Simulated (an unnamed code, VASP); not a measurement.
# One calculation of MgTl, two programs

Contents of INCAR:

```
SYSTEM = MgTl
PREC = Accurate ; ENCUT = 520
EDIFF = 1E-8 ; ISMEAR = -1
SIGMA = 0.05 ; LREAL = .False.
LASPH = .True. ; NELM = 60
ALGO = Normal ; ISIF = 2
LWAVE = .False. ; LCHARG = .False.
LEFG = .True. ; NBANDS = 14
```

The input KPOINTS:

```
regular mesh
0
Gamma
  9 9 9
  0 0 0
```

POSCAR

```
MgTl
1.0
    3.6350000000     -0.0181750000     -0.0181750000
   -0.0181750000      3.6350000000     -0.0181750000
   -0.0181750000     -0.0181750000      3.6350000000
Mg Tl
1 1
Direct
    0.0000000000      0.0000000000      0.0000000000
    0.5000000000      0.5000000000      0.5000000000
```

Input for the unnamed code:

```yaml
crystal:
  lattice:
    - [3.635, -0.018175, -0.018175]
    - [-0.018175, 3.635, -0.018175]
    - [-0.018175, -0.018175, 3.635]
  atoms:
    - { symbol: Mg, position: [0.0, 0.0, 0.0] }
    - { symbol: Tl, position: [0.5, 0.5, 0.5] }
kpoints:
  mp_grid: { grid: [9, 9, 9] }
scf:
  occupations: { method: fermi_dirac, width: 0.05 }
hamiltonian:
  xc: lda
  pseudopotentials: { kind: all_electron, datasets: crystal }
output:
  forces: true
  stress: true
  eigenvalues: true
  efg: { contact_densities: true }
```

Change from the starting cell: equal xy, yz and zx shear strains of -1 %, crystal datasets.

Alike in both runs: task electric field gradients; functional LDA; k mesh 9 × 9 × 9; occupations fermi-dirac, width 0.05 eV; no spin polarisation.

```csv
,VASP,unnamed code
version,VASP 6.6.1,unnamed code
potentials or method,"VASP PAW LDA potentials, release 64 (Mg, Tl_d), cutoff 520 eV","all-electron PAW with datasets made for the crystal, scalar-relativistic"
```

```tsv
	VASP	unnamed code	unnamed code less VASP
pressure (GPa)	-2.7	-2.4	+0.28
traceless stress, the component that is largest in VASP (GPa)	-0.05	-0.05	+0.004
size of Vzz on the site where it differs most (V/Å²)	20.4	17.5	-2.84
```

LDA's correlation is that of Perdew and Zunger in VASP and of Perdew and Wang (1992) in the unnamed code. The unnamed code ran all-electron here, and VASP with PAW potentials.

Neither program's run includes spin-orbit coupling.

Time and hardware:

|  | unnamed code | VASP |
| --- | --- | --- |
| wall time | 9.1 s | not given |
| run on | 1 thread | 1 core |
| processor | Arm Neoverse V1 | Intel Xeon Platinum 8259CL (Skylake/Cascade Lake) |
| launch command | `dft run input.yaml --threads 1 --pin off --max-ram 3072MiB --backend cpu --events-out ev --progress --plain --runs-dir out` | `mpirun -np 1 vasp_std > vasp.out` |

Each time is that of a single run on a host shared with other jobs, which can slow it. A time includes anything else that the run computed. The unnamed code was a development build. These times show the scale of the cost.
